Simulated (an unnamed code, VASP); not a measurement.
# One calculation of Zr3ScN4, two programs

```xyz
8
Lattice="-3.0215 3.0215 3.0215 3.0215 -3.0215 3.0215 3.0215 3.0215 -3.0215" Properties=species:S:1:pos:R:3 pbc="T T T"
Zr    0.0000    3.0215    0.0000
Zr    3.0215    0.0000    0.0000
Zr    0.0000    0.0000    3.0215
Sc    0.0000    0.0000    0.0000
N     1.9602    1.9602    1.9602
N     1.0613   -1.0613    1.0613
N    -1.0613    1.0613    1.0613
N     1.0613    1.0613   -1.0613
```

Change from the starting cell: species swapped into the K3SbS4 type (I-43m, No. 217).

Alike in both runs: task relaxation of cell and atoms; functional PBE; k mesh 4 × 4 × 4; occupations gaussian, width 0.1 eV; no spin polarisation.

```csv
,VASP,unnamed code
version,VASP 6.6.1,unnamed code
potentials or method,"VASP PAW PBE potentials, release 64 (Zr_sv, Sc_sv, N), cutoff 600 eV","scalar-relativistic, plane waves, PAW"
valence electrons in the cell,67,67
```

```csv
,VASP,unnamed code,unnamed code less VASP
"gap on the k mesh at the Fermi level, each at its own relaxed structure (eV)",none,none,-
relaxed volume (Å³/atom),11.67,11.67,+0.003
relaxed length of the cell vector where the two differ most in proportion (Å),4.950,4.950,+0.0004
```

A gap of «none» marks a metal or a gap that the smearing closes.

The k mesh is coarse, so the values compare programs but aren't converged. Noted on VASP's run: the volume moved by over 15 %.

Run times:

- unnamed code: 26 s of wall time on 1 thread of an Arm Neoverse V1, started by `dft run input.yaml --threads 1 --pin off --max-ram 2048MiB --backend cpu --events-out ev --progress --plain --runs-dir out`.

Each run was timed once on a host shared with other jobs, which can slow it. The unnamed code's time covers its whole relaxation, of 6 steps. The unnamed code was a development build. These times show the scale of the cost.
